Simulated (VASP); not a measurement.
# Ta3N in VASP: further runs

The runs below take Ta3N through single point, with PBE.

Program: VASP 6.6.1. These are calculated values, not measurements. Logs are shortened: lines on timing, memory, paths and dates and some standing lists are left out, and cuts for length are marked.

## 1. The cell of the first run

The cell holds a slab with vacuum, 4 atoms: a = 2.874 Å, b = 2.874 Å, c = 20.027 Å, α = 90.00°, β = 90.00°, γ = 109.47°.

## 2. Single point, PBE

The input, INCAR:

```
SYSTEM = Ta3N
ALGO = Normal
DIPOL = 0.5 0.5 0.363
EDIFF = 1E-7
ENCUT = 520
GGA = PE
IDIPOL = 3
ISIF = 2
ISMEAR = 0
LASPH = .TRUE.
LCHARG = .FALSE.
LDIPOL = .TRUE.
LREAL = .FALSE.
LWAVE = .FALSE.
NBANDS = 27
NELM = 60
PREC = Accurate
SIGMA = 0.1
```

The input, KPOINTS:

```
k-points
0
G
  10 10 1
  0 0 0
```

The input, POSCAR:

```
Ta3N
1.0
    2.8743098524      0.0000000000      0.0000000000
   -0.9581032841      2.7099253172      0.0000000000
    0.0000000000      0.0000000000     20.0266897040
Ta N
3 1
Direct
    0.5000000000      0.5000000000      0.1997334587
    0.0000000000      0.0000000000      0.3127671377
    0.5000000000      0.5000000000      0.4257663064
    0.5000000000      0.5000000000      0.5157237812
```

Potentials or basis: VASP PAW PBE potentials, release 64 (Ta_pv, N).

The run is started by

```console
$ cat potpaw_PBE.64/Ta_pv/POTCAR potpaw_PBE.64/N/POTCAR > POTCAR
$ mpirun -np 1 vasp_std > vasp.out
```

OUTCAR:

```text
SYSTEM = Ta3N
   EDIFF = 1E-7
   ENCUT = 520
   GGA = PE
   ISIF = 2
   ISMEAR = 0
   LASPH = .TRUE.
   LREAL = .FALSE.
   NELM = 60
   PREC = Accurate

 ion  position               nearest neighbor table
   1  0.500  0.500  0.200-   2 2.81   2 2.81   2 3.26   2 3.26
   2  0.000  0.000  0.313-   3 2.81   3 2.81   1 2.81   1 2.81   3 3.26   3 3.26   1 3.26   1 3.26

   3  0.500  0.500  0.426-   4 1.80   2 2.81   2 2.81   2 3.26   2 3.26
   4  0.500  0.500  0.516-   3 1.80

  LATTYP: Found a base centered orthorhombic cell.
 ALAT       =     3.3189671341
 B/A-ratio  =     1.4142135623
 C/A-ratio  =     6.0340126596

  Lattice vectors:

 A1 = (   2.8743098524,   0.0000000000,   0.0000000000)
 A2 = (  -0.9581032841,   2.7099253172,   0.0000000000)
 A3 = (   0.0000000000,   0.0000000000,  20.0266897040)

Analysis of symmetry for initial positions (statically):
=====================================================================
 Subroutine PRICEL returns:
 Original cell was already a primitive cell.

 Routine SETGRP: Setting up the symmetry group for a
 base centered orthorhombic supercell.

 Subroutine GETGRP returns: Found  4 space group operations
 (whereof  4 operations were pure point group operations)
 out of a pool of  8 trial point group operations.

The static configuration has the point symmetry C_2v.

Analysis of symmetry for dynamics (positions and initial velocities):
=====================================================================
 Subroutine PRICEL returns:
 Original cell was already a primitive cell.

 Routine SETGRP: Setting up the symmetry group for a
 base centered orthorhombic supercell.

 Subroutine GETGRP returns: Found  4 space group operations
 (whereof  4 operations were pure point group operations)
 out of a pool of  8 trial point group operations.

The dynamic configuration has the point symmetry C_2v.

 Subroutine INISYM returns: Found  4 space group operations
 (whereof  4 operations are pure point group operations),
 and found     1 'primitive' translations

----------------------------------------------------------------------------------------

                                     Primitive cell

  volume of cell :     155.9912

  direct lattice vectors                    reciprocal lattice vectors
     2.874309852  0.000000000  0.000000000     0.347909603  0.123004620  0.000000000
    -0.958103284  2.709925317  0.000000000     0.000000000  0.369013859  0.000000000
[... 98 lines left out ...]
   TEBEG  =    0.0;   TEEND  =   0.0 temperature during run
   PSTRESS=    0.0 pullay stress
   NELECT =      38.0000    total number of electrons
   NUPDOWN=      -1.0000    fix difference up-down
   EMIN   =  10.00;   EMAX   =-10.00  energy-range for DOS
   EFERMI =   0.00;   METHOD = LEGACY
   ISMEAR =     0;   SIGMA  =   0.10  broadening in eV -4-tet -1-fermi 0-gaus
   EFERMI_NEDOS =   21; number of points for ismear=-14 and -15
   IALGO  =     38    algorithm
   IMIX   =      4    mixing-type and parameters
     AMIX     =   0.40;   BMIX     =  1.00
     AMIX_MAG =   1.60;   BMIX_MAG =  1.00
  volume/ion in A,a.u.               =      39.00       263.17
  Fermi-wavevector in a.u.,A,eV,Ry     =   1.022436  1.932123 14.223187  1.045375
  Thomas-Fermi vector in A             =   2.156115
   LORBIT       =      0    0 simple, 1 ext, 2 COOP (PROOUT), +10 PAW based schemes
   GGA     = PE    functional components
   LHFCALC =     F    Hartree Fock is set to
   AEXX    =    0.0000 exact exchange contribution
   IVDW    =     0    specifies the selected vdW correction
   LEPSILON=     F    determine dielectric tensor
   LRPA    =     F    only Hartree local field effects (RPA)
 non-spin polarized calculation
 Gauss-broadening in eV      SIGMA  =   0.10
  energy-cutoff  :      520.00
  volume of cell :      155.99
 maximum number of plane-waves:      4238
 NGX is ok and might be reduce to    24

 dipolmoment           0.000000      0.000000     -0.194830 electrons x Angstroem

 number of electron      37.9999996 magnetization

 dipolmoment           0.000000      0.000000      0.142826 electrons x Angstroem

 Free energy of the ion-electron system (eV)
  ---------------------------------------------------
  ext. energy  EPLUGINS =         0.00000000
  ---------------------------------------------------
  free energy    TOTEN  =       -39.55847727 eV

  energy without entropy =      -39.54392625  energy(sigma->0) =      -39.55120176

 E-fermi :  -1.8668     XC(G=0):  -5.9091

 val. band max:       -1.8810097524   @ k =  -0.3000   0.1000   0.0000
 cond. band min:      -1.8420020697   @ k =  -0.1000   0.1000   0.0000
 fundamental gap:      0.0390076827
 Fermi energy:        -1.8667787504

 k-point     1 :       0.0000    0.0000    0.0000
  band No.  band energies     occupation
      1     -36.2675      2.00000
      2     -35.7378      2.00000
      3     -35.5823      2.00000
      4     -35.3495      2.00000
      5     -35.3258      2.00000
      6     -35.1877      2.00000
[... 709 lines left out ...]
     26       3.2551      0.00000
     27       3.3847      0.00000

 [... further k-points ...]

------------------------ aborting loop because EDIFF is reached ----------------------------------------

 vacuum level on the upper side and lower side of the slab       (xc-potential included)         1.498        -1.786

  FORCE on cell =-STRESS in cart. coord.  units (eV):
  Direction    XX          YY          ZZ          XY          YZ          ZX
  --------------------------------------------------------------------------------------
  -------------------------------------------------------------------------------------
  Total        1.6500709      1.4217667      0.6726281     -0.3228708      0.0000000      0.0000000
  in kB       16.9477911     14.6028913      6.9085277     -3.3161891      0.0000000      0.0000000
  external PRESSURE =      12.8197367 kB  Pullay stress =       0.0000000 kB

 VOLUME and BASIS-vectors are now :
 -----------------------------------------------------------------------------
  energy-cutoff  :      520.00
  volume of cell :      155.99
      direct lattice vectors                 reciprocal lattice vectors
     2.874309852  0.000000000  0.000000000     0.347909603  0.123004620  0.000000000
    -0.958103284  2.709925317  0.000000000     0.000000000  0.369013859  0.000000000
     0.000000000  0.000000000 20.026689704     0.000000000  0.000000000  0.049933365

 POSITION                                       TOTAL-FORCE (eV/Angst)
 -----------------------------------------------------------------------------------
      0.95810      1.35496      4.00000        -0.000000      0.000000      0.239264
      0.00000      0.00000      6.26369        -0.000000      0.000000     -0.562575
      0.95810      1.35496      8.52669        -0.000000      0.000000      0.042895
      0.95810      1.35496     10.32824         0.000000      0.000000      0.280416
 -----------------------------------------------------------------------------------
    total drift:                                0.000000      0.000000     -0.000406

  FREE ENERGIE OF THE ION-ELECTRON SYSTEM (eV)
  ---------------------------------------------------
  free  energy   TOTEN  =       -39.5584772663 eV

  energy  without entropy=      -39.5439262525  energy(sigma->0) =      -39.55120176

 vacuum level on the upper side and lower side of the slab         6.230         2.853
```

stdout:

```text
POSCAR found type information on POSCAR TaN
 POSCAR found :  2 types and       4 ions
 scaLAPACK will be used
 LDA part: xc-table for (Slater+PW92), standard interpolation
 POSCAR, INCAR and KPOINTS ok, starting setup
 FFT: planning ... GRIDC
 FFT: planning ... GRID_SOFT
 FFT: planning ... GRID
 WAVECAR not read
 entering main loop
```

Run time: 6 min. Hardware: 1 thread of Intel Xeon 6975P-C (Granite Rapids), shared host; peak memory 0.34 GiB.

Results:

```yaml
Free_energy: -39.5585 eV
Largest_force: 0.563 eV/Å
Band_gap_on_the_k_mesh: zero (bands 19 and 20 overlap by 0.66 eV)
```

Forces on the atoms (eV/Å):
```
Ta   0.000  0.000  0.239
Ta   0.000  0.000 -0.563
Ta   0.000  0.000  0.043
N    0.000  0.000  0.280
```

Levels at points of the mesh, in eV from the Fermi level:
```
           k point  band 17  band 18  band 19  band 20  band 21  band 22
(0.00, 0.00, 0.00)    -0.18    -0.15     0.38     0.51     0.66     1.48
(0.50, 0.00, 0.00)    -0.91    -0.45     0.19     1.01     1.33     3.09
(0.50, 0.50, 0.00)    -0.75    -0.75    -0.45     2.00     2.30     2.54
```

Caveat: spin-orbit coupling is left out, which moves the levels of the heavy elements.

## 3. Single point, PBE

The input, INCAR:

```
PREC = Accurate
ENCUT = 520
EDIFF = 1E-6
ISMEAR = 0
SIGMA = 0.1
LREAL = F
LASPH = T
NELM = 80
ALGO = Normal
ISIF = 2
LWAVE = F
LCHARG = F
LDIPOL = T
IDIPOL = 3
DIPOL = 0.5 0.5 0.354
GGA = PE
NBANDS = 27
```

The input, KPOINTS:

```
Automatic mesh
0
Gamma
  10 10 1
```

POSCAR, as its differences from that of step 2:

```diff
@@ -11,2 +11,2 @@
     0.5000000000      0.5000000000      0.4257663064
-    0.5000000000      0.5000000000      0.5157237812
+    1.0000000000      1.0000000000      0.4761070514
```

Potentials or basis: VASP PAW PBE potentials, release 64 (Ta_pv, N).

The run is started by

```console
$ cat potpaw_PBE.64/Ta_pv/POTCAR potpaw_PBE.64/N/POTCAR > POTCAR
$ mpirun -np 1 vasp_std > vasp.out
```

It took 4.8 min on 1 thread of Intel Xeon 6975P-C (Granite Rapids), shared host; peak memory 0.34 GiB.

It converged, with:

* Free energy: -42.7410 eV
* Largest force: 1.887 eV/Å
* Band gap on the k mesh: zero (bands 19 and 20 overlap by 1.82 eV)

Forces in eV/Å, atoms in the order of the input:
```
Ta   0.000  0.000  0.386
Ta   0.000  0.000 -1.887
Ta   0.000  0.000  1.385
N    0.000  0.000  0.116
```

Levels at points of the mesh, in eV from the Fermi level:
```
           k point  band 17  band 18  band 19  band 20  band 21  band 22
(0.00, 0.00, 0.00)    -1.13    -0.74    -0.16     0.08     0.34     0.95
(0.50, 0.00, 0.00)    -1.49    -0.82    -0.33     0.92     1.00     2.60
(0.50, 0.50, 0.00)    -1.38    -0.70     1.46     1.82     2.14     2.54
```

Caveat: spin-orbit coupling is left out, which moves the levels of the heavy elements.

The gap in the log of VASP goes by the Fermi energy; the results here count the filled bands.